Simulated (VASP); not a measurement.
# Be3Zn2O5 (an interface model) in VASP: single point with PBEsol

Aim: the single point of Be3Zn2O5 (an interface model) with PBEsol.

Program: VASP 6.6.1. These are calculated values, not measurements. Logs are shortened: lines on timing, memory, paths and dates and some standing lists are left out, and cuts for length are marked.

## (1) The cell of the first run

The cell holds layers of an interface, 40 atoms: a = 4.347 Å, b = 2.693 Å, c = 27.403 Å, α = 90.00°, β = 90.00°, γ = 90.00°.

## (2) Single point, PBEsol

Contents of INCAR:

```
  PREC = Accurate
  ENCUT = 520
  EDIFF = 1E-6
  ISMEAR = -1
  SIGMA = 0.05
  LREAL = Auto
  LASPH = T
  NELM = 120
  ALGO = Normal
  ISIF = 2
  LWAVE = F
  LCHARG = F
  GGA = PS
  NBANDS = 146
  GGA_COMPAT = F
```

Contents of KPOINTS:

```
Automatic mesh
0
Gamma
  4 6 1
```

Contents of POSCAR:

```
Be3Zn2O5
1.0
    0.0000000000      0.0000000000      4.3474410000
    2.6928480000      0.0000000000      0.0000000000
    0.0000000000     27.4027835254      0.0000000000
Zn Be O
8 12 20
Direct
    0.4652600000      0.5000000000      0.0350790000
    0.4507910000      0.0000000000      0.1562300000
    0.4492960000      0.5000000000      0.2786530000
    0.4567250000      0.0000000000      0.4019140000
    0.9567240000      0.0000000000      0.0838410000
    0.9492930000      0.5000000000      0.2070990000
    0.9507830000      0.0000000000      0.3295220000
    0.9652470000      0.5000000000      0.4506800000
    0.4951670000      0.5000000000      0.5140320000
    0.4945520000      0.0000000000      0.6002810000
    0.4944870000      0.5000000000      0.6858330000
    0.4944430000      0.0000000000      0.7710540000
    0.4944180000      0.5000000000      0.8560020000
    0.4967420000      0.0000000000      0.9403950000
    0.9967460000      0.0000000000      0.5453600000
    0.9944210000      0.5000000000      0.6297520000
    0.9944400000      0.0000000000      0.7146990000
    0.9944890000      0.5000000000      0.7999210000
    0.9945470000      0.0000000000      0.8854730000
    0.9951680000      0.5000000000      0.9717230000
    0.4330920000      0.0000000000      0.0863370000
    0.4388460000      0.5000000000      0.2083310000
    0.4378740000      0.0000000000      0.3311360000
    0.4258250000      0.5000000000      0.4548090000
    0.3714710000      0.0000000000      0.5428860000
    0.3728730000      0.5000000000      0.6288610000
    0.3728680000      0.0000000000      0.7142580000
    0.3728690000      0.5000000000      0.7993630000
    0.3728590000      0.0000000000      0.8840710000
    0.3695580000      0.5000000000      0.9669460000
    0.9258240000      0.5000000000      0.0309530000
    0.9378710000      0.0000000000      0.1546180000
    0.9388480000      0.5000000000      0.2774200000
    0.9330920000      0.0000000000      0.3994240000
    0.8695510000      0.5000000000      0.5188130000
    0.8728550000      0.0000000000      0.6016860000
    0.8728680000      0.5000000000      0.6863940000
    0.8728680000      0.0000000000      0.7714980000
    0.8728750000      0.5000000000      0.8568950000
    0.8714750000      0.0000000000      0.9428720000
```

Potentials or basis: VASP PAW PBE potentials, release 64 (Zn, Be, O).

Started as:

```bash
$ cat potpaw_PBE.64/Zn/POTCAR potpaw_PBE.64/Be/POTCAR potpaw_PBE.64/O/POTCAR > POTCAR
$ mpirun -np 1 vasp_std > vasp.out
```

OUTCAR:

```text
PREC = Accurate
   ENCUT = 520
   EDIFF = 1E-6
   ISMEAR = -1
   LREAL = Auto
   LASPH = T
   NELM = 120
   ISIF = 2
   GGA = PS

 ion  position               nearest neighbor table
   1  0.465  0.500  0.035-  30 1.91  21 1.95  21 1.95  31 2.01  31 2.35  20 2.68   5 2.86   5 2.86
                             5 2.91   5 2.91
   2  0.451  0.000  0.156-  21 1.92  22 1.96  22 1.96  32 2.12  32 2.23   6 2.91   6 2.91   6 2.92
                             6 2.92   5 2.92   5 2.96
   3  0.449  0.500  0.279-  22 1.93  23 1.97  23 1.97  33 2.13  33 2.22   7 2.91   7 2.91   7 2.92
                             7 2.92   6 2.93   6 2.93
   4  0.457  0.000  0.402-  23 1.94  24 1.98  24 1.98  34 2.07  34 2.28   8 2.86   8 2.86   8 2.91
                             8 2.91   7 2.92   7 2.96
   5  0.957  0.000  0.084-  32 1.94  31 1.98  31 1.98  21 2.07  21 2.28   1 2.86   1 2.86   1 2.91
                             1 2.91   2 2.92   2 2.96
   6  0.949  0.500  0.207-  33 1.93  32 1.97  32 1.97  22 2.13  22 2.22   2 2.91   2 2.91   2 2.92
                             2 2.92   3 2.93   3 2.93
   7  0.951  0.000  0.330-  34 1.92  33 1.96  33 1.96  23 2.12  23 2.23   3 2.91   3 2.91   3 2.92
                             3 2.92   4 2.92   4 2.96
   8  0.965  0.500  0.451-  35 1.91  34 1.95  34 1.95  24 2.01  24 2.35   9 2.68   4 2.86   4 2.86
                             4 2.91   4 2.91
   9  0.495  0.500  0.514-  35 1.63  24 1.65  25 1.65  25 1.65   8 2.68
[... 17 lines left out ...]
  27  0.373  0.000  0.714-  11 1.64  11 1.64  12 1.64  17 1.65
  28  0.373  0.500  0.799-  13 1.64  12 1.64  12 1.64  18 1.65
  29  0.373  0.000  0.884-  14 1.63  13 1.64  13 1.64  19 1.65
  30  0.370  0.500  0.967-  14 1.63  14 1.63  20 1.63   1 1.91
  31  0.926  0.500  0.031-  20 1.65   5 1.98   5 1.98   1 2.01   1 2.35
  32  0.938  0.000  0.155-   5 1.94   6 1.97   6 1.97   2 2.12   2 2.23
  33  0.939  0.500  0.277-   6 1.93   7 1.96   7 1.96   3 2.13   3 2.22
  34  0.933  0.000  0.399-   7 1.92   8 1.95   8 1.95   4 2.07   4 2.28
  35  0.870  0.500  0.519-  15 1.63  15 1.63   9 1.63   8 1.91
  36  0.873  0.000  0.602-  15 1.63  16 1.64  16 1.64  10 1.65
  37  0.873  0.500  0.686-  16 1.64  17 1.64  17 1.64  11 1.65
  38  0.873  0.000  0.771-  18 1.64  18 1.64  17 1.64  12 1.65
  39  0.873  0.500  0.857-  19 1.64  19 1.64  13 1.65  18 1.65
  40  0.871  0.000  0.943-  14 1.63  20 1.65  20 1.65  19 1.66

  LATTYP: Found a simple orthorhombic cell.
 ALAT       =     2.6928480000
 B/A-ratio  =     1.6144398050
 C/A-ratio  =    10.1761345332

  Lattice vectors:

 A1 = (  -2.6928480000,   0.0000000000,   0.0000000000)
 A2 = (   0.0000000000,   0.0000000000,   4.3474410000)
 A3 = (   0.0000000000,  27.4027835254,   0.0000000000)

Analysis of symmetry for initial positions (statically):
=====================================================================
 Subroutine PRICEL returns:
 Original cell was already a primitive cell.

 Routine SETGRP: Setting up the symmetry group for a
 simple orthorhombic supercell.

 Subroutine GETGRP returns: Found  2 space group operations
 (whereof  2 operations were pure point group operations)
 out of a pool of  8 trial point group operations.

The static configuration has the point symmetry C_1h.

Analysis of symmetry for dynamics (positions and initial velocities):
=====================================================================
 Subroutine PRICEL returns:
 Original cell was already a primitive cell.

 Routine SETGRP: Setting up the symmetry group for a
 simple orthorhombic supercell.

 Subroutine GETGRP returns: Found  2 space group operations
 (whereof  2 operations were pure point group operations)
 out of a pool of  8 trial point group operations.

The dynamic configuration has the point symmetry C_1h.

 Subroutine INISYM returns: Found  2 space group operations
 (whereof  2 operations are pure point group operations),
 and found     1 'primitive' translations

----------------------------------------------------------------------------------------

                                     Primitive cell

  volume of cell :     320.8043

  direct lattice vectors                    reciprocal lattice vectors
     0.000000000  0.000000000  4.347441000     0.000000000  0.000000000  0.230020373
     2.692848000  0.000000000  0.000000000     0.371354046  0.000000000  0.000000000
     0.000000000 27.402783525  0.000000000     0.000000000  0.036492643  0.000000000

[... 90 lines left out ...]
 KPOINTS: Automatic mesh

Automatic generation of k-mesh.
 Grid dimensions read from file:
 generate k-points for:    4    6    1

 Generating k-lattice:

  Cartesian coordinates                     Fractional coordinates (reciprocal lattice)
     0.000000000  0.000000000  0.057505093     0.250000000  0.000000000  0.000000000
     0.061892341  0.000000000  0.000000000     0.000000000  0.166666667  0.000000000
     0.000000000  0.036492643  0.000000000     0.000000000  0.000000000  1.000000000

  Length of vectors
     0.057505093  0.061892341  0.036492643

  Shift w.r.t. Gamma in fractional coordinates (k-lattice)
     0.000000000  0.000000000  0.000000000

 Subroutine IBZKPT returns following result:
 ===========================================

 Found     12 irreducible k-points:

 Following reciprocal coordinates:
            Coordinates               Weight
  0.000000  0.000000  0.000000      1.000000
  0.250000  0.000000  0.000000      2.000000
  0.500000  0.000000  0.000000      1.000000
  0.000000  0.166667  0.000000      2.000000
  0.250000  0.166667  0.000000      4.000000
  0.500000  0.166667  0.000000      2.000000
  0.000000  0.333333  0.000000      2.000000
  0.250000  0.333333  0.000000      4.000000
  0.500000  0.333333  0.000000      2.000000
  0.000000  0.500000  0.000000      1.000000
  0.250000  0.500000  0.000000      2.000000
  0.500000  0.500000  0.000000      1.000000
   k-points           NKPTS =     12   k-points in BZ     NKDIM =     12   number of bands    NBANDS=    146
   number of dos      NEDOS =    301   number of ions     NIONS =     40
   total plane-waves  NPLWV = 134400
   dimension x,y,z NGX =    32 NGY =   20 NGZ =  210
   dimension x,y,z NGXF=    64 NGYF=   40 NGZF=  420
   ions per type =               8  12  20
   NGX,Y,Z   is equivalent  to a cutoff of  12.24, 12.35, 12.74 a.u.
   NGXF,Y,Z  is equivalent  to a cutoff of  24.47, 24.69, 25.48 a.u.
 SYSTEM =  unknown system
   PREC   = accura    normal or accurate (medium, high low for compatibility)
   ISTART =      0    job   : 0-new  1-cont  2-samecut
   ICHARG =      2    charge: 1-file 2-atom 10-const
   ISPIN  =      1    spin polarized calculation?
   LNONCOLLINEAR =      F non collinear calculations
   LSORBIT =      F    spin-orbit coupling
   LASPH  =      T    aspherical Exc in radial PAW
   ENCUT  =  520.0 eV  38.22 Ry    6.18 a.u.   8.08  5.01 50.95*2*pi/ulx,y,z
   NELM   =    120;   NELMIN=  2; NELMDL= -5     # of ELM steps
   EDIFF  = 0.1E-05   stopping-criterion for ELM
   LREAL  =      T    real-space projection
   EDIFFG = 0.1E-04   stopping-criterion for IOM
   NSW    =      0    number of steps for IOM
   IBRION =     -1    ionic relax: 0-MD 1-quasi-New 2-CG
   NFREE  =      0    steps in history (QN), initial steepest desc. (CG)
   ISIF   =      2    stress and relaxation
   ISYM   =      2    0-nonsym 1-usesym 2-fastsym
   POTIM  = 0.5000    time-step for ionic-motion
   TEBEG  =    0.0;   TEEND  =   0.0 temperature during run
   PSTRESS=    0.0 pullay stress
   NELECT =     240.0000    total number of electrons
   NUPDOWN=      -1.0000    fix difference up-down
   EMIN   =  10.00;   EMAX   =-10.00  energy-range for DOS
   EFERMI =   0.00;   METHOD = LEGACY
   ISMEAR =    -1;   SIGMA  =   0.05  broadening in eV -4-tet -1-fermi 0-gaus
   EFERMI_NEDOS =   21; number of points for ismear=-14 and -15
   IALGO  =     38    algorithm
   IMIX   =      4    mixing-type and parameters
     AMIX     =   0.40;   BMIX     =  1.00
     AMIX_MAG =   1.60;   BMIX_MAG =  1.00
  volume/ion in A,a.u.               =       8.02        54.12
  Fermi-wavevector in a.u.,A,eV,Ry     =   1.486159  2.808433 30.050746  2.208668
  Thomas-Fermi vector in A             =   2.599480
   LORBIT       =      0    0 simple, 1 ext, 2 COOP (PROOUT), +10 PAW based schemes
   GGA     = PS    functional components
   LHFCALC =     F    Hartree Fock is set to
   AEXX    =    0.0000 exact exchange contribution
   IVDW    =     0    specifies the selected vdW correction
   LEPSILON=     F    determine dielectric tensor
   LRPA    =     F    only Hartree local field effects (RPA)
 non-spin polarized calculation
  energy-cutoff  :      520.00
  volume of cell :      320.80
 maximum number of plane-waves:      8740
   NGX = 17   NGY = 11   NGZ =101

 number of electron     239.9999995 magnetization

 Free energy of the ion-electron system (eV)
  ---------------------------------------------------
  ext. energy  EPLUGINS =         0.00000000
  ---------------------------------------------------
  free energy    TOTEN  =      -250.50431696 eV

  energy without entropy =     -250.50431061  energy(sigma->0) =     -250.50431378

 E-fermi :   4.5909     XC(G=0): -11.9754

 val. band max:        4.0587051955   @ k =   0.0000   0.0000   0.0000
 cond. band min:       5.0713481324   @ k =   0.0000   0.0000   0.0000
 fundamental gap:      1.0126429369
 Fermi energy:         4.5909007454

 k-point     1 :       0.0000    0.0000    0.0000
  band No.  band energies     occupation
      1     -16.0643      2.00000
      2     -15.9174      2.00000
      3     -15.6689      2.00000
      4     -15.3479      2.00000
      5     -15.1561      2.00000
      6     -14.9354      2.00000
[... 1609 lines left out ...]
    131      11.6883      0.00000
    132      11.6883      0.00000
 [bands above 132 left out]

------------------------ aborting loop because EDIFF is reached ----------------------------------------

  FORCE on cell =-STRESS in cart. coord.  units (eV):
  Direction    XX          YY          ZZ          XY          YZ          ZX
  --------------------------------------------------------------------------------------
  -------------------------------------------------------------------------------------
  Total       36.9695936      3.0861937     15.3810822      0.0000000      0.0015193      0.0000000
  in kB      184.6354300     15.4132261     76.8169853      0.0000000      0.0075876      0.0000000
  external PRESSURE =      92.2885472 kB  Pullay stress =       0.0000000 kB

 VOLUME and BASIS-vectors are now :
 -----------------------------------------------------------------------------
  energy-cutoff  :      520.00
  volume of cell :      320.80
      direct lattice vectors                 reciprocal lattice vectors
     0.000000000  0.000000000  4.347441000     0.000000000  0.000000000  0.230020373
     2.692848000  0.000000000  0.000000000     0.371354046  0.000000000  0.000000000
     0.000000000 27.402783525  0.000000000     0.000000000  0.036492643  0.000000000

 POSITION                                       TOTAL-FORCE (eV/Angst)
 -----------------------------------------------------------------------------------
      1.34642      0.96126      2.02269         0.000000     -0.030295     -0.011987
      0.00000      4.28114      1.95979         0.000000     -0.030165     -0.003851
      1.34642      7.63587      1.95329         0.000000     -0.034164     -0.005106
      0.00000     11.01356      1.98558         0.000000     -0.031743     -0.013058
      0.00000      2.29748      4.15930         0.000000      0.032835     -0.012611
      1.34642      5.67509      4.12700         0.000000      0.033529     -0.004821
[... 32 lines left out ...]
      1.34642     23.48131      3.79477         0.000000     -0.005139      0.000256
      0.00000     25.83732      3.78869         0.000000     -0.007626      0.005889
 -----------------------------------------------------------------------------------
    total drift:                               -0.000000      0.002715     -0.009851

  FREE ENERGIE OF THE ION-ELECTRON SYSTEM (eV)
  ---------------------------------------------------
  free  energy   TOTEN  =      -250.5043169586 eV

  energy  without entropy=     -250.5043106079  energy(sigma->0) =     -250.50431378
```

It took 19 min on 1 thread of Intel Xeon Platinum 8488C (Sapphire Rapids), shared host; peak memory 0.56 GiB.

Results:

| Quantity | Value |
| --- | --- |
| Free energy | -250.5043 eV |
| Pressure | 9.2 GPa |
| Largest force | 0.087 eV/Å |
| Band gap on the k mesh | 1.01 eV |

Forces on the atoms (eV/Å):
```
Zn   0.000 -0.030 -0.012
Zn   0.000 -0.030 -0.004
Zn   0.000 -0.034 -0.005
Zn   0.000 -0.032 -0.013
Zn   0.000  0.033 -0.013
Zn   0.000  0.034 -0.005
Zn   0.000  0.032 -0.004
Zn   0.000  0.031 -0.011
Be   0.000 -0.012 -0.017
Be   0.000 -0.008 -0.002
Be   0.000 -0.002 -0.001
Be   0.000 -0.001 -0.001
Be   0.000 -0.002 -0.001
Be   0.000 -0.003  0.001
Be   0.000  0.003  0.000
Be   0.000  0.002 -0.001
Be   0.000  0.002 -0.001
Be   0.000  0.003 -0.001
Be   0.000  0.009 -0.002
Be   0.000  0.013 -0.017
O    0.000  0.034  0.012
O    0.000  0.043  0.002
O    0.000  0.043  0.005
O    0.000  0.081  0.025
O    0.000  0.008  0.006
O    0.000  0.004  0.001
O    0.000  0.004  0.002
O    0.000  0.002  0.001
O    0.000  0.007 -0.001
O    0.000 -0.051  0.001
O    0.000 -0.083  0.026
O    0.000 -0.041  0.005
O    0.000 -0.043  0.003
O    0.000 -0.037  0.012
O    0.000  0.050  0.002
O    0.000 -0.007 -0.002
O    0.000 -0.004  0.001
O    0.000 -0.005  0.002
O    0.000 -0.005  0.000
O    0.000 -0.008  0.006
```

Caveat: the PAW data sets were made with another functional, which shifts forces and pressure a little.
